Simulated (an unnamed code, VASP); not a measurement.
# One calculation of ZnSe, two programs

```
Zn Se
1.0
     3.86550    0.00000    0.00000
     0.00000    3.86550    0.00000
     0.00000    0.00000    6.85490
Zn Se
2 2
Direct
  0.00000 0.00000 0.00000
  0.50000 0.50000 0.00000
  0.00000 0.50000 0.24628
  0.50000 0.00000 0.75372
```

Alike in both runs: task single point; functional PBE; dispersion D3(BJ); k mesh 8 × 8 × 6; occupations gaussian, width 0.05 eV; no spin polarisation.

```csv
,VASP,unnamed code
version,VASP 6.6.1,unnamed code
potentials or method,"VASP PAW PBE potentials, release 64 (Zn, Se)","scalar-relativistic, plane waves, PAW"
plane-wave cutoff (eV),520,420
valence electrons in the cell,36,56
```

```csv
,VASP,unnamed code,unnamed code less VASP
gap on the k mesh at the Fermi level (eV),1.63,1.63,-0.003
least direct gap on the mesh (eV),1.63,1.63,-0.003
pressure (GPa),-1.6,-1.7,-0.18
"traceless stress, the component that is largest in VASP (GPa)",-5.17,-5.19,-0.023
rms of the force components (eV/Å),0.405,0.420,+0.0158
```

Atom by atom the forces differ by 0.016 eV/Å (rms over components). VASP's potentials hold 36 valence electrons a cell and the unnamed code's 56, so a difference there can come from the potentials and not from the codes.
